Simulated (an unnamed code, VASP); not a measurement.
## Two plane-wave programs on AgCl

```
Ag Cl
1.0
     1.84562   -5.48150    0.00000
     1.84562    5.48150    0.00000
     0.00000    0.00000    3.87100
Ag Cl
2 2
Direct
  0.60344 0.39656 0.25000
  0.39656 0.60344 0.75000
  0.13455 0.86545 0.75000
  0.86545 0.13455 0.25000
```

Alike in both runs: task single point; functional PBE; k mesh 8 × 8 × 7; occupations fermi-dirac, width 0.05 eV; no spin polarisation.

```csv
,VASP,unnamed code
version,VASP 6.6.1,unnamed code
potentials or method,"VASP PAW PBE potentials, release 64 (Ag, Cl)",unnamed-code PAW
plane-wave cutoff (eV),520,420
valence electrons in the cell,36,52
```

|  | VASP | unnamed code | unnamed code less VASP |
| --- | --- | --- | --- |
| gap on the k mesh at the Fermi level (eV) | 0.46 | 0.46 | 0.000 |
| least direct gap on the mesh (eV) | 2.05 | 2.05 | -0.001 |
| pressure (GPa) | 4.0 | 4.2 | +0.16 |
| traceless stress, the component that is largest in VASP (GPa) | -0.44 | -0.49 | -0.049 |
| rms of the force components (eV/Å) | 0.015 | 0.018 | +0.0020 |

Atom by atom the forces differ by 0.002 eV/Å (rms over components). With one functional, cell and mesh, what is left measures potentials, basis and numerics. VASP's potentials hold 36 valence electrons a cell and the unnamed code's 52, so a difference there can come from the potentials and not from the codes.

Noted on the unnamed code's run: odd divisions of the mesh miss points on the zone boundary, where band edges often lie, so the gap on the mesh can be too wide.

Time and hardware:

- unnamed code: 5.1 s of wall time on 2 threads of an Arm Neoverse V2, started by `dft run input.yaml --threads 2 --pin off --max-ram 5120MiB --backend cpu --events-out ev --progress --plain --runs-dir out`.

Each time is that of a single run on a shared host, so it is rough. A run may also have computed things that aren't shown. The unnamed code was a development build. These times show the scale of the cost.
